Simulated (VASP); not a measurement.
A run of VASP 6.6.1:

Contents of POSCAR:

```
KCl
1.0
    3.8069943893      0.0358260988      0.0358260988
    0.0358260988      3.8069943893      0.0358260988
    0.0358260988      0.0358260988      3.8069943893
K Cl
1 1
Direct
    0.0000000000      0.0000000000      0.0000000000
    0.5000000000      0.5000000000      0.5000000000
```

File INCAR.step1:

```
ALGO = Normal
EDIFF = 1E-4
ENCUT = 520
GGA = PE
ISMEAR = 0
LASPH = True
LCHARG = False
LREAL = False
LWAVE = True
NBANDS = 15
NELM = 100
PREC = Accurate
SIGMA = 0.01
```

The input INCAR.step2:

```
ALGO = Normal
EDIFF = 1E-6
ENCUT = 520
ISIF = 2
ISMEAR = 0
ISTART = 1
LASPH = True
LCHARG = False
LMIXTAU = True
LREAL = False
LWAVE = False
METAGGA = R2SCAN
NBANDS = 15
NELM = 100
PREC = Accurate
SIGMA = 0.01
```

File KPOINTS:

```
k-points
0
Gamma
  8 8 8
```

Potentials or basis: VASP PAW PBE potentials, release 64 (K_sv, Cl).

Command:

```console
$ cat potpaw_PBE.64/K_sv/POTCAR potpaw_PBE.64/Cl/POTCAR > POTCAR
$ cp INCAR.step1 INCAR
$ mpirun -np 1 vasp_std > vasp.out
$ cp INCAR.step2 INCAR
$ mpirun -np 1 vasp_std > vasp.out
```

Hardware: 1 thread of Intel(R) Xeon(R) Platinum 8259CL CPU @ 2.50GHz (Skylake/Cascade Lake), with other jobs on the host.

Problem. How long does it take, and how much memory?

Solution. Run time: 2.3 min on 1 thread of Intel(R) Xeon(R) Platinum 8259CL CPU @ 2.50GHz (Skylake/Cascade Lake) (shared host), peak memory 0.19 GiB. Counts: k points 65.
